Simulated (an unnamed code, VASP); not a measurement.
**One calculation of Si2SnB3, two programs**

```xyz
6
Lattice="3.4039 -4.1176 0.0000 3.4039 4.1176 0.0000 0.0000 0.0000 2.9254" Properties=species:S:1:pos:R:3 pbc="T T T"
Si    1.7020   -2.0588    1.4627
Si    1.7020    2.0588    1.4627
Sn    3.4039    0.0000    0.0000
B     3.4039    3.2350    1.4627
B     3.4039   -3.2350    1.4627
B     0.0000    0.0000    0.0000
```

Alike in both runs: task relaxation of cell and atoms; functional PBE; k mesh 6 × 6 × 10; occupations gaussian, width 0.1 eV; no spin polarisation.

```csv
,VASP,unnamed code
version,VASP 6.6.1,unnamed code
potentials or method,"VASP PAW PBE potentials, release 64 (Si, Sn_d, B)","scalar-relativistic, plane waves, PAW"
plane-wave cutoff (eV),600,420
valence electrons in the cell,31,31
```

```tsv
	VASP	unnamed code	unnamed code less VASP
gap on the k mesh at the Fermi level, each at its own relaxed structure (eV)	none	none	-
relaxed volume (Å³/atom)	13.69	13.69	+0.004
relaxed length of the cell vector where the two differ most in proportion (Å)	5.366	5.367	+0.0008
```

A gap of «none» marks a metal or a gap that the smearing closes.

Cost of the runs:

- unnamed code: 87 s of wall time on 1 thread of an Intel Xeon at 2.5 GHz (Skylake/Cascade Lake), started by `dft run input.yaml --threads 1 --pin off --max-ram 2560MiB --backend cpu --events-out ev --progress --plain --runs-dir out`.

Each time is that of a single run on a host shared with other jobs, which can slow it. The unnamed code's time covers its whole relaxation, of 5 steps. The unnamed code was a development build.
